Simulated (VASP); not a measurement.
# BAs in VASP: a series of runs

The runs below take BAs through single point, with PBE.

Everything below comes from runs of VASP 6.6.1. Logs are shortened: lines on timing, memory, paths and dates and some standing lists are left out, and cuts for length are marked.

### Step 1. The cell of the first run

Symmetry: R3m, No. 160, trigonal system. Conventional cell: a = 3.450 Å, b = 3.450 Å, c = 8.254 Å, α = 90.00°, β = 90.00°, γ = 120.00°. Within 2.7 Å of B (site symmetry 3m) lie 4 As at 2.07 to 2.10 Å. Within 2.7 Å of As (site symmetry 3m) lie 4 B at 2.07 to 2.10 Å.

### Step 2. Single point, PBE (epitaxial 111 strain +2.0%)

Contents of INCAR:

```
SYSTEM = BAs
PREC     = Accurate       ! precision mode
ENCUT    = 520            ! plane-wave cutoff, eV
EDIFF    = 1E-6           ! SCF threshold, eV
ISMEAR   = 0              ! smearing method
SIGMA    = 0.01           ! smearing width, eV
LREAL    = .FALSE.        ! projectors in reciprocal space
LASPH    = .TRUE.         ! aspherical terms in the spheres
NELM     = 80             ! most SCF steps
ALGO     = Normal         ! electronic algorithm
ISIF     = 2              ! what is computed and relaxed
LWAVE    = .FALSE.        ! write WAVECAR
LCHARG   = .TRUE.         ! write CHGCAR
GGA      = PE             ! functional
LELF     = .TRUE.         ! ELF
LVHAR    = .TRUE.       
NBANDS   = 11             ! bands
```

Contents of KPOINTS:

```
Automatic mesh
0
G
  6 6 6
  0 0 0
```

Contents of POSCAR:

```
BAs
1.0
   -0.0380339445      2.4016710116      2.4016710116
    2.4016710116     -0.0380339445      2.4016710116
    2.4016710116      2.4016710116     -0.0380339445
B As
1 1
Direct
   -0.0005846621     -0.0005846621     -0.0005846621
    0.2505846621      0.2505846621      0.2505846621
```

Potentials or basis: VASP PAW PBE potentials, release 64 (B, As).

Command:

```sh
$ cat potpaw_PBE.64/B/POTCAR potpaw_PBE.64/As/POTCAR > POTCAR
$ mpirun -np 1 vasp_std > vasp.out
```

OUTCAR:

```text
SYSTEM = BAs
   PREC = Accurate
   ENCUT = 520
   EDIFF = 1E-6
   ISMEAR = 0
   LREAL = .FALSE.
   LASPH = .TRUE.
   NELM = 80
   ISIF = 2
   GGA = PE

 ion  position               nearest neighbor table
   1  0.999  0.999  0.999-   2 2.07   2 2.10   2 2.10   2 2.10
   2  0.251  0.251  0.251-   1 2.07   1 2.10   1 2.10   1 2.10

  LATTYP: Found a trigonal (rhomboedric) cell.
 ALAT       =     3.3966886635
 COS(alpha) =     0.4841028445

  Lattice vectors:

 A1 = (  -0.0380339445,   2.4016710116,   2.4016710116)
 A2 = (   2.4016710116,  -0.0380339445,   2.4016710116)
 A3 = (   2.4016710116,   2.4016710116,  -0.0380339445)

Analysis of symmetry for initial positions (statically):
=====================================================================
 Subroutine PRICEL returns:
 Original cell was already a primitive cell.

 Routine SETGRP: Setting up the symmetry group for a
 trigonal (rhombohedral) supercell.

 Subroutine GETGRP returns: Found  6 space group operations
 (whereof  6 operations were pure point group operations)
 out of a pool of 12 trial point group operations.

The static configuration has the point symmetry C_3v.

Analysis of symmetry for dynamics (positions and initial velocities):
=====================================================================
 Subroutine PRICEL returns:
 Original cell was already a primitive cell.

 Routine SETGRP: Setting up the symmetry group for a
 trigonal (rhombohedral) supercell.

 Subroutine GETGRP returns: Found  6 space group operations
 (whereof  6 operations were pure point group operations)
 out of a pool of 12 trial point group operations.

The dynamic configuration has the point symmetry C_3v.

 Subroutine INISYM returns: Found  6 space group operations
 (whereof  6 operations are pure point group operations),
 and found     1 'primitive' translations

----------------------------------------------------------------------------------------

                                     Primitive cell

  volume of cell :      28.3639

  direct lattice vectors                    reciprocal lattice vectors
    -0.038033944  2.401671012  2.401671012    -0.203307079  0.206578550  0.206578550
     2.401671012 -0.038033944  2.401671012     0.206578550 -0.203307079  0.206578550
     2.401671012  2.401671012 -0.038033944     0.206578550  0.206578550 -0.203307079

  length of vectors
     3.396688664  3.396688664  3.396688664     0.355925783  0.355925783  0.355925783

  position of ions in fractional coordinates (direct lattice)
     0.999415338  0.999415338  0.999415338
     0.250584662  0.250584662  0.250584662

  ion indices of the primitive-cell ions
   primitive index   ion index
                 1           1
                 2           2

----------------------------------------------------------------------------------------

 KPOINTS: Automatic mesh

Automatic generation of k-mesh.
 Grid dimensions read from file:
 generate k-points for:    6    6    6

 Generating k-lattice:

  Cartesian coordinates                     Fractional coordinates (reciprocal lattice)
    -0.033884513  0.034429758  0.034429758     0.166666667  0.000000000  0.000000000
     0.034429758 -0.033884513  0.034429758     0.000000000  0.166666667  0.000000000
     0.034429758  0.034429758 -0.033884513     0.000000000  0.000000000  0.166666667

  Length of vectors
     0.059320964  0.059320964  0.059320964

  Shift w.r.t. Gamma in fractional coordinates (k-lattice)
     0.000000000  0.000000000  0.000000000

 Subroutine IBZKPT returns following result:
 ===========================================

 Found     32 irreducible k-points:

 Following reciprocal coordinates:
            Coordinates               Weight
  0.000000  0.000000  0.000000      1.000000
  0.166667 -0.000000 -0.000000      6.000000
  0.333333  0.000000 -0.000000      6.000000
  0.500000  0.000000  0.000000      3.000000
  0.166667  0.166667  0.000000      6.000000
  0.333333  0.166667  0.000000     12.000000
[... 16 lines left out ...]
  0.500000  0.500000  0.166667      6.000000
 -0.333333  0.500000  0.166667     12.000000
 [... further k-points ...]
   k-points           NKPTS =     32   k-points in BZ     NKDIM =     32   number of bands    NBANDS=     11
   number of dos      NEDOS =    301   number of ions     NIONS =      2
   total plane-waves  NPLWV =  21952
   dimension x,y,z NGX =    28 NGY =   28 NGZ =   28
   dimension x,y,z NGXF=    56 NGYF=   56 NGZF=   56
   ions per type =               1   1
   NGX,Y,Z   is equivalent  to a cutoff of  13.70, 13.70, 13.70 a.u.
   NGXF,Y,Z  is equivalent  to a cutoff of  27.41, 27.41, 27.41 a.u.
 SYSTEM =  BAs
   PREC   = accura    normal or accurate (medium, high low for compatibility)
   ISTART =      0    job   : 0-new  1-cont  2-samecut
   ICHARG =      2    charge: 1-file 2-atom 10-const
   ISPIN  =      1    spin polarized calculation?
   LNONCOLLINEAR =      F non collinear calculations
   LSORBIT =      F    spin-orbit coupling
   LASPH  =      T    aspherical Exc in radial PAW
   ENCUT  =  520.0 eV  38.22 Ry    6.18 a.u.   6.32  6.32  6.32*2*pi/ulx,y,z
   NELM   =     80;   NELMIN=  2; NELMDL= -5     # of ELM steps
   EDIFF  = 0.1E-05   stopping-criterion for ELM
   LREAL  =      F    real-space projection
   EDIFFG = 0.1E-04   stopping-criterion for IOM
   NSW    =      0    number of steps for IOM
   IBRION =     -1    ionic relax: 0-MD 1-quasi-New 2-CG
   NFREE  =      0    steps in history (QN), initial steepest desc. (CG)
   ISIF   =      2    stress and relaxation
   ISYM   =      2    0-nonsym 1-usesym 2-fastsym
   POTIM  = 0.5000    time-step for ionic-motion
   TEBEG  =    0.0;   TEEND  =   0.0 temperature during run
   PSTRESS=    0.0 pullay stress
   NELECT =       8.0000    total number of electrons
   NUPDOWN=      -1.0000    fix difference up-down
   EMIN   =  10.00;   EMAX   =-10.00  energy-range for DOS
   EFERMI =   0.00;   METHOD = LEGACY
   ISMEAR =     0;   SIGMA  =   0.01  broadening in eV -4-tet -1-fermi 0-gaus
   EFERMI_NEDOS =   21; number of points for ismear=-14 and -15
   IALGO  =     38    algorithm
   IMIX   =      4    mixing-type and parameters
     AMIX     =   0.40;   BMIX     =  1.00
     AMIX_MAG =   1.60;   BMIX_MAG =  1.00
  volume/ion in A,a.u.               =      14.18        95.70
  Fermi-wavevector in a.u.,A,eV,Ry     =   1.073618  2.028843 15.682820  1.152655
  Thomas-Fermi vector in A             =   2.209422
   LORBIT       =      0    0 simple, 1 ext, 2 COOP (PROOUT), +10 PAW based schemes
   GGA     = PE    functional components
   LHFCALC =     F    Hartree Fock is set to
   AEXX    =    0.0000 exact exchange contribution
   IVDW    =     0    specifies the selected vdW correction
   LEPSILON=     F    determine dielectric tensor
   LRPA    =     F    only Hartree local field effects (RPA)
 non-spin polarized calculation
 Gauss-broadening in eV      SIGMA  =   0.01
  energy-cutoff  :      520.00
  volume of cell :       28.36
 maximum number of plane-waves:       773
 NGX is ok and might be reduce to    28
   NGX = 13   NGY = 13   NGZ = 13

 number of electron       8.0000000 magnetization

 Free energy of the ion-electron system (eV)
  ---------------------------------------------------
  ext. energy  EPLUGINS =         0.00000000
  ---------------------------------------------------
  free energy    TOTEN  =       -11.38340165 eV

  energy without entropy =      -11.38340165  energy(sigma->0) =      -11.38340165

 E-fermi :   5.9360     XC(G=0): -10.4088

 val. band max:        5.7902606161   @ k =   0.0000   0.0000   0.0000
 cond. band min:       6.9960264663   @ k =   0.3333   0.3333  -0.0000
 fundamental gap:      1.2057658501
 Fermi energy:         5.9359867120

 k-point     1 :       0.0000    0.0000    0.0000
  band No.  band energies     occupation
      1      -9.3471      2.00000
      2       5.6512      2.00000
      3       5.6512      2.00000
      4       5.7903      2.00000
      5       8.8039      0.00000
      6       8.8039      0.00000
      7       9.0367      0.00000
      8      10.0213      0.00000
      9      15.1038      0.00000
     10      18.4900      0.00000
     11      18.4900      0.00000

 k-point     2 :       0.1667   -0.0000   -0.0000
  band No.  band energies     occupation
      1      -8.9172      2.00000
      2       2.7407      2.00000
      3       5.0248      2.00000
      4       5.1288      2.00000
      5       8.8556      0.00000
      6       9.6540      0.00000
      7       9.9518      0.00000
      8      11.9793      0.00000
      9      16.4315      0.00000
     10      16.8197      0.00000
     11      17.0749      0.00000

 k-point     3 :       0.3333    0.0000   -0.0000
  band No.  band energies     occupation
      1      -7.7251      2.00000
      2      -0.8921      2.00000
      3       4.2550      2.00000
      4       4.3196      2.00000
      5       8.4269      0.00000
      6      10.3721      0.00000
      7      10.5958      0.00000
      8      14.1924      0.00000
      9      16.9197      0.00000
     10      17.3562      0.00000
     11      17.8792      0.00000

 k-point     4 :       0.5000    0.0000    0.0000
  band No.  band energies     occupation
      1      -6.6719      2.00000
      2      -2.8084      2.00000
      3       3.9732      2.00000
      4       4.0192      2.00000
      5       8.2519      0.00000
      6      10.3701      0.00000
      7      10.5806      0.00000
      8      14.5193      0.00000
      9      18.0771      0.00000
     10      19.6404      0.00000
     11      20.2463      0.00000
[... 239 lines left out ...]
 k-point    22 :      -0.1667    0.3333    0.1667
  band No.  band energies     occupation
      1      -6.7099      2.00000
      2      -0.8953      2.00000
      3       1.0069      2.00000
      4       2.6326      2.00000
      5       9.4384      0.00000
      6      10.8872      0.00000
      7      11.5755      0.00000
      8      14.4821      0.00000
      9      16.8472      0.00000
     10      19.0824      0.00000
     11      21.2414      0.00000

 k-point    23 :       0.5000    0.5000    0.1667
  band No.  band energies     occupation
      1      -5.8312      2.00000
      2      -1.8823      2.00000
      3       0.9811      2.00000
      4       2.0662      2.00000
      5       7.4123      0.00000
      6       9.6558      0.00000
      7      14.4915      0.00000
      8      14.8813      0.00000
      9      17.8560      0.00000
     10      21.0990      0.00000
     11      21.5625      0.00000

 k-point    24 :      -0.3333    0.5000    0.1667
  band No.  band energies     occupation
      1      -5.2598      2.00000
      2      -2.3118      2.00000
      3       0.7512      2.00000
      4       0.9710      2.00000
      5       9.3191      0.00000
      6       9.7466      0.00000
      7      13.9449      0.00000
      8      14.4876      0.00000
      9      17.6677      0.00000
     10      20.8324      0.00000
     11      21.2566      0.00000

 [... further k-points ...]
[... 5 lines left out ...]
  --------------------------------------------------------------------------------------
  -------------------------------------------------------------------------------------
  Total       -0.3311121     -0.3311121     -0.3311121      0.3922188      0.3922188      0.3922188
  in kB      -18.7033774    -18.7033774    -18.7033774     22.1550832     22.1550832     22.1550832
  external PRESSURE =     -18.7033774 kB  Pullay stress =       0.0000000 kB

 VOLUME and BASIS-vectors are now :
 -----------------------------------------------------------------------------
  energy-cutoff  :      520.00
  volume of cell :       28.36
      direct lattice vectors                 reciprocal lattice vectors
    -0.038033944  2.401671012  2.401671012    -0.203307079  0.206578550  0.206578550
     2.401671012 -0.038033944  2.401671012     0.206578550 -0.203307079  0.206578550
     2.401671012  2.401671012 -0.038033944     0.206578550  0.206578550 -0.203307079

 POSITION                                       TOTAL-FORCE (eV/Angst)
 -----------------------------------------------------------------------------------
      4.76252      4.76252      4.76252        -0.013709     -0.013709     -0.013709
      1.19411      1.19411      1.19411         0.013709      0.013709      0.013709
 -----------------------------------------------------------------------------------
    total drift:                                0.000040      0.000040      0.000040

  FREE ENERGIE OF THE ION-ELECTRON SYSTEM (eV)
  ---------------------------------------------------
  free  energy   TOTEN  =       -11.3834016501 eV

  energy  without entropy=      -11.3834016501  energy(sigma->0) =      -11.38340165
```

It took 17 s on 1 thread of Intel Xeon 8259CL, shared host; peak memory 0.16 GiB.

What came out:

| Item | Value |
| --- | --- |
| Free energy | -11.3834 eV |
| Pressure | -1.9 GPa |
| Largest force | 0.024 eV/Å |
| Band gap on the k mesh | 1.21 eV, indirect (least direct gap 3.01 eV) |

Forces in eV/Å, atoms in the order of the input:
```
B   -0.014 -0.014 -0.014
As   0.014  0.014  0.014
```

Stress tensor (GPa, compression positive):
```
-1.87  2.22  2.22
 2.22 -1.87  2.22
 2.22  2.22 -1.87
```

Caveat: the cell differs from its parent crystal (epitaxial 111 strain +2.0%). A k mesh can miss the band edges.

### Step 3. Single point, PBE

This run uses another cell than the first one, of 13.68 Å³/atom, 0.965 times its volume.

Contents of INCAR:

```
SYSTEM = BAs
  PREC = Accurate
  ENCUT = 520
  EDIFF = 1E-7
  ISMEAR = -1
  SIGMA = 0.02
  LREAL = .False.
  LASPH = .True.
  NELM = 60
  ALGO = Normal
  ISIF = 2
  LWAVE = .False.
  LCHARG = .True.
  GGA = PE
  LELF = .True.
  LVHAR = .True.
  NBANDS = 11
```

Contents of KPOINTS:

```
regular mesh
0
Gamma
  10 10 10
  0 0 0
```

Contents of POSCAR:

```
BAs
1.0
    0.0000000000      2.3918676041      2.3918676041
    2.3918676041      0.0000000000      2.3918676041
    2.3918676041      2.3918676041      0.0000000000
B As
1 1
Direct
    0.0000000000      0.0000000000      0.0000000000
    0.2500000000      0.2500000000      0.2500000000
```

Potentials or basis: VASP PAW PBE potentials, release 64 (B, As).

Command:

```sh
$ cat potpaw_PBE.64/B/POTCAR potpaw_PBE.64/As/POTCAR > POTCAR
$ mpirun -np 1 vasp_std > vasp.out
```

Run time: 24 s. Hardware: 1 thread of Intel Xeon 8259CL, shared host; peak memory 0.16 GiB.

It converged, with:

```yaml
Free_energy: -11.4087 eV
Pressure: 2.8 GPa
Band_gap_on_the_k_mesh: 1.18 eV, indirect (least direct gap 3.27 eV)
```

Levels at points of the mesh, in eV from the valence-band top:
```csv
k point,band 2,band 3,band 4,band 5,band 6,band 7
"(0.00, 0.00, 0.00)",0.00,0.00,0.00,3.27,3.27,3.27
"(0.50, 0.00, 0.00)",-8.76,-1.81,-1.81,2.67,4.78,4.78
"(0.50, 0.50, 0.00)",-8.51,-4.06,-4.06,1.43,1.45,11.33
```

A k mesh can miss the band edges.

### Step 4. Single point, PBE (epitaxial 111 strain -3.0%)

Contents of INCAR:

```
SYSTEM = BAs
ALGO = Normal
EDIFF = 1E-6
ENCUT = 520
GGA = PE
ISIF = 2
ISMEAR = -1
LASPH = .True.
LCHARG = .False.
LREAL = .False.
LWAVE = .False.
NBANDS = 11
NELM = 60
PREC = Accurate
SIGMA = 0.02
```

Contents of KPOINTS:

```
k-points
0
Gamma
  10 10 10
  0 0 0
```

Contents of POSCAR:

```
BAs
1.0
    0.0584434452      2.3785550211      2.3785550211
    2.3785550211      0.0584434452      2.3785550211
    2.3785550211      2.3785550211      0.0584434452
B As
1 1
Direct
    0.0011311445      0.0011311445      0.0011311445
    0.2488688555      0.2488688555      0.2488688555
```

Command:

```sh
$ cat potpaw_PBE.64/B/POTCAR potpaw_PBE.64/As/POTCAR > POTCAR
$ mpirun -np 1 vasp_std > vasp.out
```

It took 51 s on 1 thread of Intel Xeon 8259CL, shared host; peak memory 0.18 GiB.

Results (log left out):

- Free energy: -11.3207 eV
- Pressure: 11.6 GPa
- Largest force: 0.046 eV/Å
- Band gap on the k mesh: 0.95 eV, indirect (least direct gap 2.71 eV)

Forces in eV/Å, atoms in the order of the input:
```
B    0.026  0.026  0.026
As  -0.026 -0.026 -0.026
```

Stress tensor (GPa, compression positive):
```
11.64 -4.21 -4.21
-4.21 11.64 -4.21
-4.21 -4.21 11.64
```

Levels at points of the mesh, in eV from the valence-band top:
```
           k point  band 1  band 2  band 3  band 4  band 5  band 6  band 7  band 8  band 9
(0.00, 0.00, 0.00)  -15.99   -0.37    0.00    0.00    2.71    3.43    3.43    5.34    9.75
(0.50, 0.00, 0.00)  -12.84   -9.27   -2.18   -2.04    2.68    4.53    4.79    8.76   12.85
(0.50, 0.50, 0.00)  -11.53   -8.94   -4.60   -4.21    0.99    1.53   11.63   11.65   13.33
(0.50, 0.50, 0.50)  -13.20   -9.32   -1.76   -1.76    3.39    4.94    4.94    9.04   12.87
```

Caveat: the cell differs from its parent crystal (epitaxial 111 strain -3.0%). A k mesh can miss the band edges.

### Step 5. Single point, PBE (epitaxial 111 strain -2.0%)

Contents of INCAR:

```
  ALGO = Normal
  EDIFF = 1E-6
  ENCUT = 520
  GGA = PE
  ISIF = 2
  ISMEAR = -1
  LASPH = T
  LCHARG = F
  LREAL = F
  LWAVE = F
  NBANDS = 11
  NELM = 60
  PREC = Accurate
  SIGMA = 0.02
```

Contents of KPOINTS:

```
k-points
0
Gamma
  10 10 10
```

Contents of POSCAR:

```
BAs
1.0
    0.0389016854      2.3829319374      2.3829319374
    2.3829319374      0.0389016854      2.3829319374
    2.3829319374      2.3829319374      0.0389016854
B As
1 1
Direct
    0.0007143549      0.0007143549      0.0007143549
    0.2492856451      0.2492856451      0.2492856451
```

Command:

```sh
$ cat potpaw_PBE.64/B/POTCAR potpaw_PBE.64/As/POTCAR > POTCAR
$ mpirun -np 1 vasp_std > vasp.out
```

Run time: 54 s. Hardware: 1 thread of Intel Xeon 8259CL, shared host; peak memory 0.18 GiB.

The run converged. Its results:

```yaml
Free_energy: -11.3644 eV
Pressure: 8.4 GPa
Largest_force: 0.032 eV/Å
Band_gap_on_the_k_mesh: 1.05 eV, indirect (least direct gap 2.92 eV)
```

Forces on the atoms (eV/Å):
```
B    0.018  0.018  0.018
As  -0.018 -0.018 -0.018
```

Stress tensor (GPa, compression positive):
```
 8.43 -2.69 -2.69
-2.69  8.43 -2.69
-2.69 -2.69  8.43
```

Levels at points of the mesh, in eV from the valence-band top:
```csv
k point,band 1,band 2,band 3,band 4,band 5,band 6,band 7,band 8,band 9
"(0.00, 0.00, 0.00)",-15.77,-0.22,0.00,0.00,2.92,3.38,3.38,5.09,9.68
"(0.50, 0.00, 0.00)",-12.72,-9.09,-2.05,-1.96,2.69,4.61,4.80,8.81,12.84
"(0.50, 0.50, 0.00)",-11.41,-8.78,-4.41,-4.16,1.15,1.51,11.54,11.58,13.14
"(0.50, 0.50, 0.50)",-12.96,-9.12,-1.78,-1.78,3.15,4.89,4.89,8.99,12.81
```

Caveat: the cell differs from its parent crystal (epitaxial 111 strain -2.0%).

### Step 6. The runs side by side

```tsv
cell	k mesh	smearing	gap on the mesh (eV)	pressure (GPa)	largest force (eV/Å)
a = 3.397 Å, angles 61.0°, 2 atoms	6 × 6 × 6	gaussian 0.01 eV	1.21	-1.9	0.02
a = 3.383 Å, angles 60.0°, 2 atoms	10 × 10 × 10	fermi-dirac 0.02 eV	1.18	2.8	-
a = 3.364 Å, angles 58.4°, 2 atoms	10 × 10 × 10	fermi-dirac 0.02 eV	0.95	11.6	0.05
a = 3.370 Å, angles 58.9°, 2 atoms	10 × 10 × 10	fermi-dirac 0.02 eV	1.05	8.4	0.03
```

Alike in all rows: task single point; level PBE; potentials or basis VASP PAW PBE potentials, release 64 (B, As); no spin polarisation; cutoff (eV) 520.

Total energies depend on the potentials used, so only differences within one code and one set of settings carry meaning.
